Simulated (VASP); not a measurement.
# MnSn2 (I4/mcm) in VASP: single point with PBEsol

Aim: the single point of MnSn2 with PBEsol.

All numbers are computed with VASP 6.6.1; they aren't measurements. Logs are shortened: lines on timing, memory, paths and dates and some standing lists are left out, and cuts for length are marked.

## Step 1: The cell of the first run

It takes space group I4/mcm (No. 140, tetragonal). Conventional cell: a = 6.507 Å, b = 6.507 Å, c = 5.317 Å, α = 90.00°, β = 90.00°, γ = 90.00°. Mn (site symmetry 422) has 2 Mn at 2.66 Å and 8 Sn at 2.77 Å within 3.5 Å. Sn (site symmetry m2m) has 4 Mn at 2.77 Å and 11 Sn at 3.03 to 3.44 Å within 3.7 Å.

## Step 2: Single point, PBEsol, collinear spin, ferromagnetic start

File INCAR:

```
SYSTEM = MnSn2
ALGO = Normal ; EDIFF = 1E-6
ENCUT = 520 ; GGA = PS
ISIF = 2 ; ISMEAR = 0
ISPIN = 2 ; KPAR = 4
LASPH = .TRUE. ; LCHARG = .FALSE.
LMAXMIX = 4 ; LORBIT = 11
LREAL = .FALSE. ; LWAVE = .FALSE.
MAGMOM = 2.84 2.84 0 0 0 0 ; NBANDS = 54
NELM = 150 ; PREC = Accurate
SIGMA = 0.1
```

File KPOINTS:

```
k-points
0
G
  8 8 8
  0 0 0
```

File POSCAR:

```
MnSn2
1.0
   -3.2532504836      3.2532504836      2.6583956934
    3.2532504836     -3.2532504836      2.6583956934
    3.2532504836      3.2532504836     -2.6583956934
Mn Sn
2 4
Direct
    0.2500000000      0.2500000000      0.0000000000
    0.7500000000      0.7500000000      0.0000000000
    0.6644228011      0.1644228011      0.8288456022
    0.1644228011      0.3355771989      0.5000000000
    0.3355771989      0.8355771989      0.1711543978
    0.8355771989      0.6644228011      0.5000000000
```

Potentials or basis: VASP PAW PBE potentials, release 64 (Mn_pv, Sn_d).

Launch:

```bash
> cat potpaw_PBE.64/Mn_pv/POTCAR potpaw_PBE.64/Sn_d/POTCAR > POTCAR
> mpirun -np 4 vasp_std > vasp.out
```

OUTCAR:

```text
SYSTEM = MnSn2
   EDIFF = 1E-6
   ENCUT = 520
   GGA = PS
   ISIF = 2
   ISMEAR = 0
   ISPIN = 2
   LASPH = .TRUE.
   LORBIT = 11
   LREAL = .FALSE.
   NELM = 150
   PREC = Accurate

 ion  position               nearest neighbor table
   1  0.250  0.250  0.000-   2 2.66   2 2.66   4 2.77   4 2.77   6 2.77   6 2.77   3 2.77   5 2.77
                             3 2.77   5 2.77
   2  0.750  0.750  0.000-   1 2.66   1 2.66   6 2.77   6 2.77   4 2.77   4 2.77   5 2.77   3 2.77
                             5 2.77   3 2.77
   3  0.664  0.164  0.829-   1 2.77   2 2.77   1 2.77   2 2.77   5 3.03   5 3.09   5 3.09   6 3.41
                             4 3.41   4 3.41   6 3.41   6 3.44   4 3.44   4 3.44   6 3.44
   4  0.164  0.336  0.500-   2 2.77   1 2.77   1 2.77   2 2.77   6 3.03   6 3.09   6 3.09   5 3.41
                             3 3.41   3 3.41   5 3.41   3 3.44   5 3.44   3 3.44   5 3.44
   5  0.336  0.836  0.171-   1 2.77   2 2.77   1 2.77   2 2.77   3 3.03   3 3.09   3 3.09   6 3.41
                             4 3.41   6 3.41   4 3.41   6 3.44   4 3.44   6 3.44   4 3.44
   6  0.836  0.664  0.500-   1 2.77   2 2.77   2 2.77   1 2.77   4 3.03   4 3.09   4 3.09   5 3.41
                             3 3.41   3 3.41   5 3.41   3 3.44   5 3.44   5 3.44   3 3.44

  LATTYP: Found a body centered tetragonal cell.
 ALAT       =     6.5065009672
 C/A-ratio  =     0.8171506334

  Lattice vectors:

 A1 = (  -3.2532504836,   3.2532504836,   2.6583956934)
 A2 = (   3.2532504836,  -3.2532504836,   2.6583956934)
 A3 = (   3.2532504836,   3.2532504836,  -2.6583956934)

Analysis of symmetry for initial positions (statically):
=====================================================================
 Subroutine PRICEL returns:
 Original cell was already a primitive cell.

 Routine SETGRP: Setting up the symmetry group for a
 body centered tetragonal supercell.

 Subroutine GETGRP returns: Found 16 space group operations
 (whereof  8 operations were pure point group operations)
 out of a pool of 16 trial point group operations.

The static configuration has the point symmetry C_4h.
 The point group associated with its full space group is D_4h.

Analysis of symmetry for dynamics (positions and initial velocities):
=====================================================================
 Subroutine PRICEL returns:
 Original cell was already a primitive cell.

 Routine SETGRP: Setting up the symmetry group for a
 body centered tetragonal supercell.

 Subroutine GETGRP returns: Found 16 space group operations
 (whereof  8 operations were pure point group operations)
 out of a pool of 16 trial point group operations.

The dynamic configuration has the point symmetry C_4h.
 The point group associated with its full space group is D_4h.

Analysis of structural, dynamic, and magnetic symmetry:
=====================================================================
 Subroutine PRICEL returns:
 Original cell was already a primitive cell.

 Routine SETGRP: Setting up the symmetry group for a
 body centered tetragonal supercell.

 Subroutine GETGRP returns: Found 16 space group operations
 (whereof  8 operations were pure point group operations)
 out of a pool of 16 trial point group operations.

The overall configuration has the point symmetry C_4h.
 The point group associated with its full space group is D_4h.

 Subroutine INISYM returns: Found 16 space group operations
 (whereof  8 operations are pure point group operations),
 and found     1 'primitive' translations

----------------------------------------------------------------------------------------

                                     Primitive cell

  volume of cell :     112.5420

  direct lattice vectors                    reciprocal lattice vectors
    -3.253250484  3.253250484  2.658395693     0.000000000  0.153692439  0.188083362
     3.253250484 -3.253250484  2.658395693     0.153692439  0.000000000  0.188083362
     3.253250484  3.253250484 -2.658395693     0.153692439  0.153692439  0.000000000

  length of vectors
     5.313600011  5.313600011  5.313600011     0.242892398  0.242892398  0.217353931

  position of ions in fractional coordinates (direct lattice)
     0.250000000  0.250000000  0.000000000
     0.750000000  0.750000000  0.000000000
     0.664422801  0.164422801  0.828845602
     0.164422801  0.335577199  0.500000000
     0.335577199  0.835577199  0.171154398
     0.835577199  0.664422801  0.500000000

  ion indices of the primitive-cell ions
   primitive index   ion index
                 1           1
                 2           2
                 3           3
                 4           4
                 5           5
                 6           6

----------------------------------------------------------------------------------------

 KPOINTS: k-points

Automatic generation of k-mesh.
 Grid dimensions read from file:
 generate k-points for:    8    8    8

 Generating k-lattice:

  Cartesian coordinates                     Fractional coordinates (reciprocal lattice)
     0.000000000  0.019211555  0.023510420     0.125000000  0.000000000  0.000000000
     0.019211555  0.000000000  0.023510420     0.000000000  0.125000000  0.000000000
     0.019211555  0.019211555  0.000000000     0.000000000  0.000000000  0.125000000

  Length of vectors
     0.030361550  0.030361550  0.027169241

  Shift w.r.t. Gamma in fractional coordinates (k-lattice)
     0.000000000  0.000000000  0.000000000

 Subroutine IBZKPT returns following result:
 ===========================================

 Found     59 irreducible k-points:

 Following reciprocal coordinates:
            Coordinates               Weight
  0.000000  0.000000  0.000000      1.000000
  0.125000  0.000000 -0.000000      8.000000
  0.250000  0.000000 -0.000000      8.000000
  0.375000  0.000000  0.000000      8.000000
  0.500000  0.000000 -0.000000      4.000000
  0.125000  0.125000 -0.000000      8.000000
[... 16 lines left out ...]
  0.250000  0.125000  0.125000     16.000000
  0.375000  0.125000  0.125000      8.000000
 [... further k-points ...]
   k-points           NKPTS =     59   k-points in BZ     NKDIM =     59   number of bands    NBANDS=     54
   number of dos      NEDOS =    301   number of ions     NIONS =      6
   total plane-waves  NPLWV =  64000
   dimension x,y,z NGX =    40 NGY =   40 NGZ =   40
   dimension x,y,z NGXF=    80 NGYF=   80 NGZF=   80
   ions per type =               2   4
   NGX,Y,Z   is equivalent  to a cutoff of  12.51, 12.51, 12.51 a.u.
   NGXF,Y,Z  is equivalent  to a cutoff of  25.03, 25.03, 25.03 a.u.
 SYSTEM =  MnSn2
   PREC   = accura    normal or accurate (medium, high low for compatibility)
   ISTART =      0    job   : 0-new  1-cont  2-samecut
   ICHARG =      2    charge: 1-file 2-atom 10-const
   ISPIN  =      2    spin polarized calculation?
   LNONCOLLINEAR =      F non collinear calculations
   LSORBIT =      F    spin-orbit coupling
   LASPH  =      T    aspherical Exc in radial PAW
   ENCUT  =  520.0 eV  38.22 Ry    6.18 a.u.   9.88  9.88  9.88*2*pi/ulx,y,z
   NELM   =    150;   NELMIN=  2; NELMDL= -5     # of ELM steps
   EDIFF  = 0.1E-05   stopping-criterion for ELM
   LREAL  =      F    real-space projection
   EDIFFG = 0.1E-04   stopping-criterion for IOM
   NSW    =      0    number of steps for IOM
   IBRION =     -1    ionic relax: 0-MD 1-quasi-New 2-CG
   NFREE  =      0    steps in history (QN), initial steepest desc. (CG)
   ISIF   =      2    stress and relaxation
   ISYM   =      2    0-nonsym 1-usesym 2-fastsym
   POTIM  = 0.5000    time-step for ionic-motion
   TEBEG  =    0.0;   TEEND  =   0.0 temperature during run
   PSTRESS=    0.0 pullay stress
   NELECT =      82.0000    total number of electrons
   NUPDOWN=      -1.0000    fix difference up-down
   EMIN   =  10.00;   EMAX   =-10.00  energy-range for DOS
   EFERMI =   0.00;   METHOD = LEGACY
   ISMEAR =     0;   SIGMA  =   0.10  broadening in eV -4-tet -1-fermi 0-gaus
   EFERMI_NEDOS =   21; number of points for ismear=-14 and -15
   IALGO  =     38    algorithm
   IMIX   =      4    mixing-type and parameters
     AMIX     =   0.40;   BMIX     =  1.00
     AMIX_MAG =   1.60;   BMIX_MAG =  1.00
  volume/ion in A,a.u.               =      18.76       126.58
  Fermi-wavevector in a.u.,A,eV,Ry     =   1.473131  2.783813 29.526189  2.170114
  Thomas-Fermi vector in A             =   2.588061
   LORBIT       =     11    0 simple, 1 ext, 2 COOP (PROOUT), +10 PAW based schemes
   GGA     = PS    functional components
   LHFCALC =     F    Hartree Fock is set to
   AEXX    =    0.0000 exact exchange contribution
   IVDW    =     0    specifies the selected vdW correction
   LEPSILON=     F    determine dielectric tensor
   LRPA    =     F    only Hartree local field effects (RPA)
 spin polarized calculation
 Gauss-broadening in eV      SIGMA  =   0.10
  energy-cutoff  :      520.00
  volume of cell :      112.54
 maximum number of plane-waves:      3043
   NGX = 19   NGY = 19   NGZ = 19

 number of electron      81.9999983 magnetization       4.1152006

 Free energy of the ion-electron system (eV)
  ---------------------------------------------------
  ext. energy  EPLUGINS =         0.00000000
  ---------------------------------------------------
  free energy    TOTEN  =       -36.62389694 eV

  energy without entropy =      -36.60910727  energy(sigma->0) =      -36.61650210

 E-fermi :  10.1799     XC(G=0): -11.9226

 val. band max:       10.1739289811   @ k =   0.3750   0.0000   0.0000
 cond. band min:      10.1801935501   @ k =  -0.3750   0.5000   0.2500
 fundamental gap:      0.0062645691
 Fermi energy:        10.1799353066

 spin component 1

 k-point     1 :       0.0000    0.0000    0.0000
  band No.  band energies     occupation
      1     -38.5193      1.00000
      2     -38.5193      1.00000
      3     -38.4983      1.00000
      4     -38.4983      1.00000
      5     -38.4590      1.00000
      6     -38.2595      1.00000
[... 45 lines left out ...]
     52      15.1394      0.00000
     53      15.6724      0.00000
[... 1286 lines left out ...]
     52      14.8103      0.00000
     53      15.8874      0.00000

 [... further k-points ...]

 spin component 2

 k-point     1 :       0.0000    0.0000    0.0000
  band No.  band energies     occupation
      1     -36.1845      1.00000
      2     -36.1728      1.00000
      3     -36.1728      1.00000
      4     -36.1494      1.00000
      5     -36.1494      1.00000
      6     -35.9629      1.00000
[... 45 lines left out ...]
     52      15.8288      0.00000
     53      16.2124      0.00000
[... 1286 lines left out ...]
     52      15.0751      0.00000
     53      16.1528      0.00000

 [... further k-points ...]

 [bands above 53 left out]

------------------------ aborting loop because EDIFF is reached ----------------------------------------

  FORCE on cell =-STRESS in cart. coord.  units (eV):
  Direction    XX          YY          ZZ          XY          YZ          ZX
  --------------------------------------------------------------------------------------
  -------------------------------------------------------------------------------------
  Total       -0.0170397     -0.0170397      0.0418641      0.0000000      0.0000000      0.0000000
  in kB       -0.2425812     -0.2425812      0.5959883      0.0000000      0.0000000      0.0000000
  external PRESSURE =       0.0369420 kB  Pullay stress =       0.0000000 kB

 VOLUME and BASIS-vectors are now :
 -----------------------------------------------------------------------------
  energy-cutoff  :      520.00
  volume of cell :      112.54
      direct lattice vectors                 reciprocal lattice vectors
    -3.253250484  3.253250484  2.658395693     0.000000000  0.153692439  0.188083362
     3.253250484 -3.253250484  2.658395693     0.153692439  0.000000000  0.188083362
     3.253250484  3.253250484 -2.658395693     0.153692439  0.153692439  0.000000000

 POSITION                                       TOTAL-FORCE (eV/Angst)
 -----------------------------------------------------------------------------------
      0.00000      0.00000      1.32920        -0.000000      0.000000      0.000000
      0.00000      0.00000      3.98759        -0.000000      0.000000      0.000000
      1.06982      4.32307      0.00000         0.001654      0.001654      0.000000
      2.18343      1.06982      0.00000        -0.001654      0.001654      0.000000
      2.18343     -1.06982      2.65840        -0.001654     -0.001654     -0.000000
      1.06982      2.18343      2.65840         0.001654     -0.001654      0.000000
 -----------------------------------------------------------------------------------
    total drift:                                0.000000      0.000000     -0.000000

  FREE ENERGIE OF THE ION-ELECTRON SYSTEM (eV)
  ---------------------------------------------------
  free  energy   TOTEN  =       -36.6238969414 eV

  energy  without entropy=      -36.6091072655  energy(sigma->0) =      -36.61650210

 total charge

# of ion       s       p       d       tot
------------------------------------------
    1        0.288   6.256   5.191  11.735
    2        0.288   6.256   5.191  11.735
    3        1.174   1.150  10.028  12.352
    4        1.174   1.150  10.028  12.352
    5        1.174   1.150  10.028  12.352
    6        1.174   1.150  10.028  12.352
--------------------------------------------------
tot          5.271  17.113  50.493  72.877

 magnetization (x)

# of ion       s       p       d       tot
------------------------------------------
    1        0.014   0.010   2.205   2.229
    2        0.014   0.010   2.205   2.229
    3       -0.016  -0.076   0.003  -0.088
    4       -0.016  -0.076   0.003  -0.088
    5       -0.016  -0.076   0.003  -0.088
    6       -0.016  -0.076   0.003  -0.088
--------------------------------------------------
tot         -0.036  -0.283   4.424   4.105
```

Wall time 2.8 min (4 MPI ranks of Intel Xeon Platinum 8259CL at 2.50GHz (Skylake/Cascade Lake), shared host); peak memory 0.62 GiB.

Results:

| Item | Value |
| --- | --- |
| Free energy | -36.6239 eV |
| Pressure | 0.0 GPa |
| Net moment | 4.12 μB per cell |
| Site moments | Mn +2.23; Sn -0.09 μB |
| Valence electrons inside the program's atomic spheres | Mn 11.73; Sn 12.35 |

Forces in eV/Å, atoms in the order of the input:
```
Mn   0.000  0.000  0.000
Mn   0.000  0.000  0.000
Sn   0.002  0.002  0.000
Sn  -0.002  0.002  0.000
Sn  -0.002 -0.002  0.000
Sn   0.002 -0.002  0.000
```

Stress tensor (GPa, compression positive):
```
-0.02  0.00  0.00
 0.00 -0.02  0.00
 0.00  0.00  0.06
```

Levels at points of the mesh, in eV from the Fermi level:
Spin up:
| k point | band 39 | band 40 | band 41 | band 42 | band 43 | band 44 | band 45 | band 46 | band 47 | band 48 |
| --- | --- | --- | --- | --- | --- | --- | --- | --- | --- | --- |
| (0.00, 0.00, 0.00) | -1.74 | -1.63 | -1.44 | -1.04 | -0.80 | -0.80 | 0.25 | 0.32 | 0.32 | 0.55 |
| (0.50, 0.00, 0.00) | -1.38 | -1.38 | -1.01 | -1.01 | 0.13 | 0.13 | 1.98 | 1.98 | 3.24 | 3.24 |
| (0.50, 0.50, 0.00) | -1.79 | -1.35 | -1.34 | -0.89 | -0.80 | 0.55 | 1.12 | 1.19 | 2.89 | 3.69 |
| (0.50, 0.50, 0.50) | -1.29 | -0.88 | -0.88 | 0.31 | 0.56 | 1.72 | 2.60 | 2.63 | 2.63 | 3.02 |
Spin down:
| k point | band 37 | band 38 | band 39 | band 40 | band 41 | band 42 |
| --- | --- | --- | --- | --- | --- | --- |
| (0.00, 0.00, 0.00) | -1.94 | -1.67 | -1.05 | -0.77 | 0.18 | 0.42 |
| (0.50, 0.00, 0.00) | -0.61 | -0.61 | 0.31 | 0.31 | 0.87 | 0.87 |
| (0.50, 0.50, 0.00) | -1.82 | -0.91 | -0.07 | -0.07 | 0.37 | 1.42 |
| (0.50, 0.50, 0.50) | -0.50 | 0.04 | 0.50 | 0.78 | 1.41 | 1.41 |

Caveat: the PAW data sets were made with another functional, which shifts forces and pressure a little; spin-orbit coupling is left out, which moves the levels of the heavy elements.
